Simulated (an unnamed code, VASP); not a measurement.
## Sr2IrO4 in VASP and in the unnamed code

```
Sr Ir O
1.0
    -2.69151    2.69151   12.76839
     2.69151   -2.69151   12.76839
     2.69151    2.69151  -12.76839
Sr Ir O
8 4 16
Direct
  0.17486 0.17486 0.00000
  0.92486 0.42486 0.50000
  0.07514 0.57514 0.50000
  0.32514 0.32514 0.00000
  0.57514 0.07514 0.50000
  0.82514 0.82514 0.00000
  0.67486 0.67486 0.00000
  0.42486 0.92486 0.50000
  0.50000 0.50000 0.00000
  0.25000 0.75000 0.50000
  0.75000 0.25000 0.50000
  0.00000 0.00000 0.00000
  0.07989 0.07989 0.00000
  0.82989 0.32989 0.50000
  0.17011 0.67011 0.50000
  0.42011 0.42011 0.00000
  0.67011 0.17011 0.50000
  0.92011 0.92011 0.00000
  0.57989 0.57989 0.00000
  0.32989 0.82989 0.50000
  0.44107 0.44107 0.38215
  0.19107 0.30893 0.50000
  0.05893 0.05893 0.61785
  0.80893 0.69107 0.50000
  0.30893 0.80893 0.11785
  0.55893 0.94107 0.00000
  0.69107 0.19107 0.88215
  0.94107 0.55893 0.00000
```

Alike in both runs: functional LDA; k mesh 10 × 10 × 10; occupations fermi-dirac, width 0.15 eV; no spin polarisation.

The unnamed code relaxed the structure, and its values are those at the end. VASP's run is a single point on that final structure, the one shown.

|  | VASP | unnamed code |
| --- | --- | --- |
| version | VASP 6.6.1 | unnamed code |
| potentials or method | VASP PAW LDA potentials, release 64 (Sr_sv, Ir, O) | scalar-relativistic, plane waves, PAW |
| plane-wave cutoff (eV) | 520 | 420 |
| valence electrons in the cell | 212 | 244 |

|  | VASP | unnamed code | unnamed code less VASP |
| --- | --- | --- | --- |
| gap on the k mesh at the Fermi level (eV) | none | none | - |
| pressure (GPa) | 2.1 | 0.0 | -2.05 |
| rms of the force components (eV/Å) | 0.043 | 0.000 | -0.0433 |

LDA's correlation is that of Perdew and Zunger in VASP and of Perdew and Wang (1992) in the unnamed code. A gap of «none» marks a metal or a gap that the smearing closes. VASP's potentials hold 212 valence electrons a cell and the unnamed code's 244, so a difference there can come from the potentials and not from the codes.

Neither program's run includes spin-orbit coupling.

Run times:

- unnamed code: 11 min of wall time on 8 threads of an Intel Xeon at 2.5 GHz (Skylake/Cascade Lake), started by `dft run input.yaml --threads 8 --pin off --max-ram 22528MiB --backend cpu --events-out ev --progress --plain --runs-dir out`.

Each time is that of a single run on a host shared with other jobs, which can slow it. The unnamed code's time covers its whole relaxation, of 8 steps. The unnamed code was a development build. These times show the scale of the cost.
